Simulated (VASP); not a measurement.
Input of a VASP 6.6.1 run:

The input INCAR:

```
ALGO = Fast ; EDIFF = 1E-7
EDIFFG = -0.008 ; ENCUT = 600
GGA = PS ; IBRION = 2
ISIF = 3 ; ISMEAR = 0
ISPIN = 2 ; KPAR = 4
LASPH = True ; LCHARG = False
LMAXMIX = 4 ; LORBIT = 11
LREAL = False ; LWAVE = False
MAGMOM = 1.77 1.79 1.77 1.79 ; NELM = 150
NSW = 70 ; PREC = Accurate
PSTRESS = 300.0 ; SIGMA = 0.1
```

KPOINTS

```
k-points
0
Gamma
  18 18 6
```

The input POSCAR:

```
Co
1.0
    2.3765675678      0.0000000000      0.0000000000
   -1.1882837839      2.0581678875      0.0000000000
    0.0000000000      0.0000000000      7.7001115819
Co
4
Direct
    0.0000000000      0.0000000000      0.0000000000
    0.3333333333      0.6666666667      0.2500000000
    0.0000000000      0.0000000000      0.5000000000
    0.6666666667      0.3333333333      0.7500000000
```

Potentials or basis: VASP PAW PBE potentials, release 64 (Co).

Run with:

```console
$ cat potpaw_PBE.64/Co/POTCAR > POTCAR
$ mpirun -np 4 vasp_std > vasp.out
```

**Question.** What does it give for the net moment?

**Answer.** 6.12 μB per cell.

**Question.** What does it give for the relaxed volume?

**Answer.** 9.40 Å³/atom.

**Question.** Predict the relaxed cell.

**Answer.** a = 2.376 Å, b = 2.376 Å, c = 7.690 Å, α = 90.00°, β = 90.00°, γ = 120.00°.

The path:
| step | energy change (eV) | largest force (eV/Å) | pressure (GPa) | volume (Å³) |
| --- | --- | --- | --- | --- |
| 1 | 0.0000 | 0.0000 | 29.30 | 37.66 |
| 2 | 0.0428 | 0.0000 | 31.60 | 37.44 |
| 3 | 0.0139 | 0.0000 | 30.05 | 37.59 |
| 4 | 0.0136 | 0.0000 | 30.03 | 37.59 |
| 5 | 0.0126 | 0.0000 | 30.01 | 37.60 |

Caveat: the cell is relaxed towards a set pressure, so the run minimises the enthalpy, not the energy; the PAW data sets were made with another functional, which shifts forces and pressure a little.

Cost: the PBEsol cell relaxation behind this (4 atoms in its input) took 9.5 min on 4 MPI ranks of AMD EPYC 9755. The host was shared with other jobs.
